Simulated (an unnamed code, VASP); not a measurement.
## Two plane-wave programs on YN

File INCAR:

```
SYSTEM = YN
PREC = Accurate ; ENCUT = 600
EDIFF = 1E-6 ; ISMEAR = 0
SIGMA = 0.01 ; LREAL = .FALSE.
LASPH = .TRUE. ; NELM = 120
ALGO = Normal ; ISIF = 2
LWAVE = .FALSE. ; LCHARG = .FALSE.
GGA = PE ; NBANDS = 15
GGA_COMPAT = .FALSE.
```

Contents of KPOINTS:

```
Automatic mesh
0
G
  6 6 6
  0 0 0
```

POSCAR

```
YN
1.0
    0.0000000000      2.6698852900      2.6698852900
    2.6698852900      0.0000000000      2.6698852900
    2.6698852900      2.6698852900      0.0000000000
Y N
1 1
Direct
    0.0000000000      0.0000000000      0.0000000000
    0.7500000000      0.7500000000      0.7500000000
```

Input for the unnamed code:

```yaml
crystal:
  lattice:
    - [0.0, 2.66988528998877, 2.66988528998877]
    - [2.66988528998877, 0.0, 2.66988528998877]
    - [2.66988528998877, 2.66988528998877, 0.0]
  atoms:
    - { symbol: "Y", position: [0.0, 0.0, 0.0] }
    - { symbol: "N", position: [0.75, 0.75, 0.75] }
basis:
  ecutwfc: 500.0
kpoints:
  mp_grid:
    grid: [6, 6, 6]
hamiltonian:
  xc: pbe
  pseudopotentials:
    kind: paw
scf:
  convergence:
    dr2_threshold: 1.0e-07
  occupations:
    method: fixed
output:
  stress: true
```

Alike in both runs: task single point; functional PBE; k mesh 6 × 6 × 6; no spin polarisation.

|  | VASP | unnamed code |
| --- | --- | --- |
| version | VASP 6.6.1 | unnamed code |
| potentials or method | VASP PAW PBE potentials, release 64 (Y_sv, N), cutoff 600 eV | plane waves, PAW |
| occupations | gaussian, width 0.01 eV | fixed |
| valence electrons in the cell | 16 | 16 |

VASP gave:

```
pressure (GPa) : -3.8
```

Task: What did the unnamed code give for the same quantities?

Result: Pressure (GPa): -3.6.

The unnamed code's warnings: stress scf threshold loose.
